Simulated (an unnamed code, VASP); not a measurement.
## One calculation of TiAl, two programs

```
Ti Al
1.0
     2.80984    0.00000    0.00000
     0.00000    2.80984    0.00000
     0.00000    0.00000    4.12675
Ti Al
1 1
Direct
  0.50000 0.50000 0.50000
  0.00000 0.00000 0.00000
```

Change from the starting cell: strain along c alone, the other axes held, atoms relaxed: +1.5 %.

Alike in both runs: task single point; functional r2SCAN; k mesh 18 × 18 × 14; occupations gaussian, width 0.1 eV; no spin polarisation.

```csv
,VASP,unnamed code
version,VASP 6.6.1,unnamed code
potentials or method,"VASP PAW PBE potentials, release 64 (Ti_sv, Al)","scalar-relativistic, plane waves, PAW"
plane-wave cutoff (eV),520,500
valence electrons in the cell,15,15
```

|  | VASP | unnamed code | unnamed code less VASP |
| --- | --- | --- | --- |
| gap on the k mesh at the Fermi level (eV) | none | none | - |
| pressure (GPa) | -1.6 | -1.7 | -0.11 |
| traceless stress, the component that is largest in VASP (GPa) | -1.06 | -1.05 | +0.011 |

VASP's potentials were made for PBE, not for r2SCAN. A gap of «none» marks a metal or a gap that the smearing closes.

How long it took:

- unnamed code: 25 s of wall time on 1 thread of an Arm Neoverse V1, started by `dft run input.yaml --threads 1 --pin off --max-ram 2560MiB --backend cpu --events-out ev --progress --plain --runs-dir out`.

Each run was timed once on a host shared with other jobs, which can slow it. A time includes anything else that the run computed. The unnamed code was a development build.
